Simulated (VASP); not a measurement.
# Co3Si (P6_3mc) in VASP: a series of runs

Runs on Co3Si. Level: PBEsol. Tasks: single point.

Everything below comes from runs of VASP 6.6.1. Logs are shortened: lines on timing, memory, paths and dates and some standing lists are left out, and cuts for length are marked.

### Step 1. The cell of the first run

Symmetry: P6_3mc, No. 186, hexagonal system. Conventional cell: a = 4.889 Å, b = 4.889 Å, c = 3.904 Å, α = 90.00°, β = 90.00°, γ = 120.00°. Within 3.1 Å of Co (site symmetry m) lie 4 Si at 2.32 to 2.50 Å and 8 Co at 2.41 to 2.45 Å. Within 3.1 Å of Si (site symmetry 3m) lie 12 Co at 2.32 to 2.50 Å.

### Step 2. Single point, PBEsol (all Si atoms moved +0.113 Å, as atom 7 along Cartesian [0 0 1])

INCAR reads:

```
PREC = Accurate ; ENCUT = 520
EDIFF = 1E-6 ; ISMEAR = 0
SIGMA = 0.15 ; LREAL = F
LASPH = T ; NELM = 60
ALGO = Fast ; ISIF = 2
LWAVE = F ; LCHARG = F
GGA = PS ; NBANDS = 41
```

KPOINTS reads:

```
regular mesh
0
Gamma
  12 12 10
```

POSCAR reads:

```
Co3Si
1.0
    4.8891302239      0.0000000000      0.0000000000
   -2.4445651119      4.2341109763      0.0000000000
    0.0000000000      0.0000000000      3.9040737741
Co Si
6 2
Direct
    0.1664189026      0.3328378052      0.7500000000
    0.6671621948      0.8335810974      0.7500000000
    0.1664189026      0.8335810974      0.7500000000
    0.8335810974      0.6671621948      0.2500000000
    0.3328378052      0.1664189026      0.2500000000
    0.8335810974      0.1664189026      0.2500000000
    0.6666666667      0.3333333333      0.7788160538
    0.3333333333      0.6666666667      0.2788160538
```

Potentials or basis: VASP PAW PBE potentials, release 64 (Co, Si).

Command:

```bash
$ cat potpaw_PBE.64/Co/POTCAR potpaw_PBE.64/Si/POTCAR > POTCAR
$ mpirun -np 1 vasp_std > vasp.out
```

OUTCAR:

```text
PREC = Accurate
   ENCUT = 520
   EDIFF = 1E-6
   ISMEAR = 0
   LREAL = F
   LASPH = T
   NELM = 60
   ISIF = 2
   GGA = PS

 ion  position               nearest neighbor table
   1  0.166  0.333  0.750-   8 2.32   5 2.41   5 2.41   6 2.41   6 2.41   3 2.44   2 2.44   7 2.45
                             7 2.45   3 2.45   2 2.45   8 2.50
   2  0.667  0.834  0.750-   8 2.32   4 2.41   4 2.41   6 2.41   6 2.41   3 2.44   1 2.44   7 2.45
                             7 2.45   3 2.45   1 2.45   8 2.50
   3  0.166  0.834  0.750-   8 2.32   5 2.41   5 2.41   4 2.41   4 2.41   1 2.44   2 2.44   7 2.45
                             7 2.45   1 2.45   2 2.45   8 2.50
   4  0.834  0.667  0.250-   7 2.32   2 2.41   2 2.41   3 2.41   3 2.41   6 2.44   5 2.44   8 2.45
                             8 2.45   6 2.45   5 2.45   7 2.50
   5  0.333  0.166  0.250-   7 2.32   1 2.41   1 2.41   3 2.41   3 2.41   6 2.44   4 2.44   8 2.45
                             8 2.45   6 2.45   4 2.45   7 2.50
   6  0.834  0.166  0.250-   7 2.32   2 2.41   2 2.41   1 2.41   1 2.41   4 2.44   5 2.44   8 2.45
                             8 2.45   4 2.45   5 2.45   7 2.50
   7  0.667  0.333  0.779-   6 2.32   4 2.32   5 2.32   2 2.45   1 2.45   3 2.45   3 2.45   2 2.45
                             1 2.45   6 2.50   4 2.50   5 2.50
   8  0.333  0.667  0.279-   3 2.32   1 2.32   2 2.32   5 2.45   4 2.45   6 2.45   6 2.45   5 2.45
                             4 2.45   3 2.50   1 2.50   2 2.50

  LATTYP: Found a hexagonal cell.
 ALAT       =     4.8891302239
 C/A-ratio  =     0.7985211265

  Lattice vectors:

 A1 = (   4.8891302239,   0.0000000000,   0.0000000000)
 A2 = (  -2.4445651119,   4.2341109763,   0.0000000000)
 A3 = (   0.0000000000,   0.0000000000,   3.9040737741)

Analysis of symmetry for initial positions (statically):
=====================================================================
 Subroutine PRICEL returns:
 Original cell was already a primitive cell.

 Routine SETGRP: Setting up the symmetry group for a
 hexagonal supercell.

 Subroutine GETGRP returns: Found 12 space group operations
 (whereof  6 operations were pure point group operations)
 out of a pool of 24 trial point group operations.

The static configuration has the point symmetry C_3v.
 The point group associated with its full space group is C_6v.

Analysis of symmetry for dynamics (positions and initial velocities):
=====================================================================
 Subroutine PRICEL returns:
 Original cell was already a primitive cell.

 Routine SETGRP: Setting up the symmetry group for a
 hexagonal supercell.

 Subroutine GETGRP returns: Found 12 space group operations
 (whereof  6 operations were pure point group operations)
 out of a pool of 24 trial point group operations.
[... 125 lines left out ...]
   NELECT =      62.0000    total number of electrons
   NUPDOWN=      -1.0000    fix difference up-down
   EMIN   =  10.00;   EMAX   =-10.00  energy-range for DOS
   EFERMI =   0.00;   METHOD = LEGACY
   ISMEAR =     0;   SIGMA  =   0.15  broadening in eV -4-tet -1-fermi 0-gaus
   EFERMI_NEDOS =   21; number of points for ismear=-14 and -15
   IALGO  =     68    algorithm
   IMIX   =      4    mixing-type and parameters
     AMIX     =   0.40;   BMIX     =  1.00
     AMIX_MAG =   1.60;   BMIX_MAG =  1.00
  volume/ion in A,a.u.               =      10.10        68.17
  Fermi-wavevector in a.u.,A,eV,Ry     =   1.498654  2.832046 30.558202  2.245964
  Thomas-Fermi vector in A             =   2.610385
   LORBIT       =      0    0 simple, 1 ext, 2 COOP (PROOUT), +10 PAW based schemes
   GGA     = PS    functional components
   LHFCALC =     F    Hartree Fock is set to
   AEXX    =    0.0000 exact exchange contribution
   IVDW    =     0    specifies the selected vdW correction
   LEPSILON=     F    determine dielectric tensor
   LRPA    =     F    only Hartree local field effects (RPA)
 non-spin polarized calculation
 RMM-DIIS sequential band-by-band and
 Gauss-broadening in eV      SIGMA  =   0.15
  energy-cutoff  :      520.00
  volume of cell :       80.82
 maximum number of plane-waves:      2202
   NGX = 19   NGY = 19   NGZ = 15

 number of electron      61.9999958 magnetization

 Free energy of the ion-electron system (eV)
  ---------------------------------------------------
  ext. energy  EPLUGINS =         0.00000000
  ---------------------------------------------------
  free energy    TOTEN  =       -60.70094478 eV

  energy without entropy =      -60.60161820  energy(sigma->0) =      -60.65128149

 E-fermi :  11.9887     XC(G=0): -13.6902

 val. band max:       11.9882081863   @ k =   0.3333   0.0833   0.4000
 cond. band min:      11.9887262810   @ k =   0.4167   0.1667   0.5000
 fundamental gap:      0.0005180946
 Fermi energy:        11.9886686190

 k-point     1 :       0.0000    0.0000    0.0000
  band No.  band energies     occupation
      1      -0.2164      2.00000
      2       3.6830      2.00000
      3       6.9176      2.00000
      4       7.1355      2.00000
      5       7.1355      2.00000
      6       7.1838      2.00000
[... 1045 lines left out ...]
     40      16.9754      0.00000
     41      17.8650      0.00000

 [... further k-points ...]

------------------------ aborting loop because EDIFF is reached ----------------------------------------

  FORCE on cell =-STRESS in cart. coord.  units (eV):
  Direction    XX          YY          ZZ          XY          YZ          ZX
  --------------------------------------------------------------------------------------
  -------------------------------------------------------------------------------------
  Total        0.2041859      0.2041859      0.7976493      0.0000000      0.0000000      0.0000000
  in kB        4.0478504      4.0478504     15.8128714      0.0000000      0.0000000      0.0000000
  external PRESSURE =       7.9695241 kB  Pullay stress =       0.0000000 kB

 VOLUME and BASIS-vectors are now :
 -----------------------------------------------------------------------------
  energy-cutoff  :      520.00
  volume of cell :       80.82
      direct lattice vectors                 reciprocal lattice vectors
     4.889130224  0.000000000  0.000000000     0.204535358  0.118088544  0.000000000
    -2.444565112  4.234110976  0.000000000     0.000000000  0.236177088  0.000000000
     0.000000000  0.000000000  3.904073774     0.000000000  0.000000000  0.256142701

 POSITION                                       TOTAL-FORCE (eV/Angst)
 -----------------------------------------------------------------------------------
      0.00000      1.40927      2.92806        -0.000000     -0.103312      0.420064
      1.22410      3.52947      2.92806         0.089470      0.051656      0.420064
     -1.22410      3.52947      2.92806        -0.089470      0.051656      0.420064
      2.44457      2.82484      0.97602         0.000000      0.103312      0.420064
      1.22047      0.70464      0.97602        -0.089470     -0.051656      0.420064
      3.66866      0.70464      0.97602         0.089470     -0.051656      0.420064
      2.44457      1.41137      3.04056         0.000000     -0.000000     -1.260192
     -0.00000      2.82274      1.08852         0.000000      0.000000     -1.260192
 -----------------------------------------------------------------------------------
    total drift:                                0.000001      0.000003     -0.000003

  FREE ENERGIE OF THE ION-ELECTRON SYSTEM (eV)
  ---------------------------------------------------
  free  energy   TOTEN  =       -60.7009447785 eV

  energy  without entropy=      -60.6016181963  energy(sigma->0) =      -60.65128149
```

stdout:

```text
POSCAR found type information on POSCAR CoSi
 POSCAR found :  2 types and       8 ions
 scaLAPACK will be used
 -----------------------------------------------------------------------------
|                                                                             |
|                                                                             |
|     You enforced a specific xc type in the INCAR file but a different       |
|     I HOPE YOU KNOW WHAT YOU ARE DOING!                                     |
|                                                                             |
 -----------------------------------------------------------------------------

 LDA part: xc-table for (Slater+PW92), standard interpolation
 POSCAR, INCAR and KPOINTS ok, starting setup
 FFT: planning ... GRIDC
 FFT: planning ... GRID_SOFT
 FFT: planning ... GRID
 WAVECAR not read
 entering main loop
```

It took 5.6 min on 1 thread of Intel Xeon Platinum 8488C (Sapphire Rapids), shared host; peak memory 0.39 GiB.

Results:

```yaml
Free_energy: -60.7009 eV
Pressure: 0.8 GPa
Largest_force: 1.260 eV/Å
Band_gap_on_the_k_mesh: zero (bands 31 and 32 overlap by 0.58 eV)
```

Forces on the atoms (eV/Å):
```
Co   0.000 -0.103  0.420
Co   0.089  0.052  0.420
Co  -0.089  0.052  0.420
Co   0.000  0.103  0.420
Co  -0.089 -0.052  0.420
Co   0.089 -0.052  0.420
Si   0.000  0.000 -1.260
Si   0.000  0.000 -1.260
```

Levels at points of the mesh, in eV from the Fermi level:
```tsv
k point	band 27	band 28	band 29	band 30	band 31	band 32	band 33	band 34	band 35	band 36
(0.00, 0.00, 0.00)	-0.46	-0.41	-0.41	-0.26	0.41	0.58	0.61	0.83	1.16	1.16
(0.50, 0.00, 0.00)	-0.67	-0.63	-0.47	-0.33	-0.33	0.38	0.44	1.21	2.23	2.86
(0.00, 0.00, 0.50)	-0.31	-0.31	-0.31	-0.31	0.04	0.04	0.53	0.53	0.61	0.61
(0.50, 0.00, 0.50)	-0.77	-0.77	-0.29	-0.29	0.01	0.01	0.26	0.26	0.95	0.95
```

Caveat: the cell differs from its parent crystal (all Si atoms moved +0.113 Å, as atom 7 along Cartesian [0 0 1]); the PAW data sets were made with another functional, which shifts forces and pressure a little; the run has no spin polarisation.

### Step 3. Single point, PBEsol (all Si atoms moved +0.037 Å, as atom 7 along Cartesian [0 0 1])

INCAR reads:

```
  ALGO = Fast
  EDIFF = 1E-6
  ENCUT = 520
  GGA = PS
  ISIF = 2
  ISMEAR = 0
  LASPH = True
  LCHARG = False
  LREAL = False
  LWAVE = False
  NBANDS = 41
  NELM = 100
  PREC = Accurate
  SIGMA = 0.15
```

KPOINTS reads:

```
k-points
0
Gamma
  12 12 10
```

POSCAR, as its differences from that of step 2:

```diff
@@ -14,3 +14,3 @@
     0.8335810974      0.1664189026      0.2500000000
-    0.6666666667      0.3333333333      0.7788160538
-    0.3333333333      0.6666666667      0.2788160538
+    0.6666666667      0.3333333333      0.7596053513
+    0.3333333333      0.6666666667      0.2596053513
```

Potentials or basis: VASP PAW PBE potentials, release 64 (Co, Si).

Command:

```bash
$ cat potpaw_PBE.64/Co/POTCAR potpaw_PBE.64/Si/POTCAR > POTCAR
$ mpirun -np 1 vasp_std > vasp.out
```

OUTCAR:

```text
EDIFF = 1E-6
   ENCUT = 520
   GGA = PS
   ISIF = 2
   ISMEAR = 0
   LASPH = True
   LREAL = False
   NELM = 100
   PREC = Accurate

 ion  position               nearest neighbor table
   1  0.166  0.333  0.750-   8 2.38   5 2.41   5 2.41   6 2.41   6 2.41   8 2.44   3 2.44   2 2.44
                             7 2.44   7 2.44   3 2.45   2 2.45
   2  0.667  0.834  0.750-   8 2.38   4 2.41   4 2.41   6 2.41   6 2.41   8 2.44   3 2.44   1 2.44
                             7 2.44   7 2.44   3 2.45   1 2.45
   3  0.166  0.834  0.750-   8 2.38   5 2.41   5 2.41   4 2.41   4 2.41   8 2.44   1 2.44   2 2.44
                             7 2.44   7 2.44   1 2.45   2 2.45
   4  0.834  0.667  0.250-   7 2.38   2 2.41   2 2.41   3 2.41   3 2.41   7 2.44   6 2.44   5 2.44
                             8 2.44   8 2.44   6 2.45   5 2.45
   5  0.333  0.166  0.250-   7 2.38   1 2.41   1 2.41   3 2.41   3 2.41   7 2.44   6 2.44   4 2.44
                             8 2.44   8 2.44   6 2.45   4 2.45
   6  0.834  0.166  0.250-   7 2.38   2 2.41   2 2.41   1 2.41   1 2.41   7 2.44   4 2.44   5 2.44
                             8 2.44   8 2.44   4 2.45   5 2.45
   7  0.667  0.333  0.760-   6 2.38   4 2.38   5 2.38   6 2.44   4 2.44   5 2.44   2 2.44   1 2.44
                             3 2.44   3 2.44   2 2.44   1 2.44
   8  0.333  0.667  0.260-   3 2.38   1 2.38   2 2.38   3 2.44   1 2.44   2 2.44   5 2.44   4 2.44
                             6 2.44   6 2.44   5 2.44   4 2.44

  LATTYP: Found a hexagonal cell.
 ALAT       =     4.8891302239
 C/A-ratio  =     0.7985211265

  Lattice vectors:

 A1 = (   4.8891302239,   0.0000000000,   0.0000000000)
 A2 = (  -2.4445651119,   4.2341109763,   0.0000000000)
 A3 = (   0.0000000000,   0.0000000000,   3.9040737741)

Analysis of symmetry for initial positions (statically):
=====================================================================
 Subroutine PRICEL returns:
 Original cell was already a primitive cell.

 Routine SETGRP: Setting up the symmetry group for a
 hexagonal supercell.

[... 158 lines left out ...]
   LHFCALC =     F    Hartree Fock is set to
   AEXX    =    0.0000 exact exchange contribution
   IVDW    =     0    specifies the selected vdW correction
   LEPSILON=     F    determine dielectric tensor
   LRPA    =     F    only Hartree local field effects (RPA)
 non-spin polarized calculation
 RMM-DIIS sequential band-by-band and
 Gauss-broadening in eV      SIGMA  =   0.15
  energy-cutoff  :      520.00
  volume of cell :       80.82
 maximum number of plane-waves:      2202
   NGX = 19   NGY = 19   NGZ = 15

 number of electron      61.9999958 magnetization

 Free energy of the ion-electron system (eV)
  ---------------------------------------------------
  ext. energy  EPLUGINS =         0.00000000
  ---------------------------------------------------
  free energy    TOTEN  =       -60.82578881 eV

  energy without entropy =      -60.72641445  energy(sigma->0) =      -60.77610163

 E-fermi :  11.9950     XC(G=0): -13.6929

 val. band max:       11.9937971079   @ k =   0.2500   0.1667   0.4000
 cond. band min:      11.9954282037   @ k =   0.3333   0.0833   0.4000
 fundamental gap:      0.0016310958
 Fermi energy:        11.9950355719

 k-point     1 :       0.0000    0.0000    0.0000
  band No.  band energies     occupation
      1      -0.2156      2.00000
      2       3.6886      2.00000
      3       6.9686      2.00000
      4       7.1414      2.00000
      5       7.1414      2.00000
      6       7.1998      2.00000
[... 1045 lines left out ...]
     40      16.9890      0.00000
     41      17.7851      0.00000

 [... further k-points ...]

------------------------ aborting loop because EDIFF is reached ----------------------------------------

  FORCE on cell =-STRESS in cart. coord.  units (eV):
  Direction    XX          YY          ZZ          XY          YZ          ZX
  --------------------------------------------------------------------------------------
  -------------------------------------------------------------------------------------
  Total       -0.0544758     -0.0544758     -0.0286146     -0.0000000      0.0000000      0.0000000
  in kB       -1.0799463     -1.0799463     -0.5672651     -0.0000000      0.0000000      0.0000000
  external PRESSURE =      -0.9090526 kB  Pullay stress =       0.0000000 kB

 VOLUME and BASIS-vectors are now :
 -----------------------------------------------------------------------------
  energy-cutoff  :      520.00
  volume of cell :       80.82
      direct lattice vectors                 reciprocal lattice vectors
     4.889130224  0.000000000  0.000000000     0.204535358  0.118088544  0.000000000
    -2.444565112  4.234110976  0.000000000     0.000000000  0.236177088  0.000000000
     0.000000000  0.000000000  3.904073774     0.000000000  0.000000000  0.256142701

 POSITION                                       TOTAL-FORCE (eV/Angst)
 -----------------------------------------------------------------------------------
      0.00000      1.40927      2.92806        -0.000000     -0.025686      0.137400
      1.22410      3.52947      2.92806         0.022245      0.012843      0.137400
     -1.22410      3.52947      2.92806        -0.022245      0.012843      0.137400
      2.44457      2.82484      0.97602         0.000000      0.025686      0.137400
      1.22047      0.70464      0.97602        -0.022245     -0.012843      0.137400
      3.66866      0.70464      0.97602         0.022245     -0.012843      0.137400
      2.44457      1.41137      2.96556        -0.000000      0.000000     -0.412200
     -0.00000      2.82274      1.01352        -0.000000      0.000000     -0.412200
 -----------------------------------------------------------------------------------
    total drift:                                0.000000      0.000001      0.000042

  FREE ENERGIE OF THE ION-ELECTRON SYSTEM (eV)
  ---------------------------------------------------
  free  energy   TOTEN  =       -60.8257888147 eV

  energy  without entropy=      -60.7264144537  energy(sigma->0) =      -60.77610163
```

It took 8.2 min on 1 thread of Intel Xeon Platinum 8488C (Sapphire Rapids), shared host; peak memory 0.39 GiB.

Results:

```yaml
Free_energy: -60.8258 eV
Pressure: -0.1 GPa
Largest_force: 0.412 eV/Å
Band_gap_on_the_k_mesh: zero (bands 31 and 32 overlap by 0.58 eV)
```

Forces on the atoms (eV/Å):
```
Co   0.000 -0.026  0.137
Co   0.022  0.013  0.137
Co  -0.022  0.013  0.137
Co   0.000  0.026  0.137
Co  -0.022 -0.013  0.137
Co   0.022 -0.013  0.137
Si   0.000  0.000 -0.412
Si   0.000  0.000 -0.412
```

Caveat: the cell differs from its parent crystal (all Si atoms moved +0.037 Å, as atom 7 along Cartesian [0 0 1]); the PAW data sets were made with another functional, which shifts forces and pressure a little; the run has no spin polarisation. Spin polarisation is off, so any magnetic state and its effect on volume and gap are missing.
